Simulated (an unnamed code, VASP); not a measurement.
**One calculation of EuMoN2, two programs**

```
CELL_PARAMETERS angstrom
3.61156 0.00000 0.00000
-1.80578 3.12771 0.00000
0.00000 0.00000 7.05119
ATOMIC_POSITIONS crystal
Eu 0.00000 0.00000 0.50000
Mo 0.00000 0.00000 0.00000
N 0.00000 0.00000 0.24357
N 0.00000 0.00000 0.75643
```

Alike in both runs: task relaxation of cell and atoms; functional PBE; k mesh 6 × 6 × 4; occupations gaussian, width 0.1 eV; collinear spin.

```csv
,VASP,unnamed code
version,VASP 6.6.1,unnamed code
potentials or method,"VASP PAW PBE potentials, release 64 (Eu, Mo_sv, N)","scalar-relativistic, plane waves, PAW"
plane-wave cutoff (eV),600,420
valence electrons in the cell,41,41
```

|  | VASP | unnamed code | unnamed code less VASP |
| --- | --- | --- | --- |
| gap on the k mesh at the Fermi level, each at its own relaxed structure (eV) | none | none | - |
| net moment per atom (μB) | 1.54 | 1.54 | +0.003 |
| size of the moment on the site where the two differ most (μB) | 6.60 | 6.28 | -0.323 |
| relaxed volume (Å³/atom) | 19.47 | 19.61 | +0.138 |
| relaxed length of the cell vector where the two differ most in proportion (Å) | 3.323 | 3.340 | +0.0164 |

Site moments also hang on the region over which each program counts them. A gap of «none» marks a metal or a gap that the smearing closes.

Spin-orbit coupling is off throughout.

Time and hardware:

|  | VASP | unnamed code |
| --- | --- | --- |
| wall time | not given | 94 s |
| run on | 1 core | 1 thread |
| processor | AMD EPYC 9R45 (Zen 5) | Intel Xeon Platinum 8175M (Skylake/Cascade Lake) |
| launch command | `mpirun -np 1 vasp_std > vasp.out` | `dft run input.yaml --threads 1 --pin off --max-ram 2560MiB --backend cpu --events-out ev --progress --plain --runs-dir out` |

Each time is that of a single run on a shared host, so it is rough. The unnamed code's time covers its whole relaxation, of 11 steps. The unnamed code was a development build.
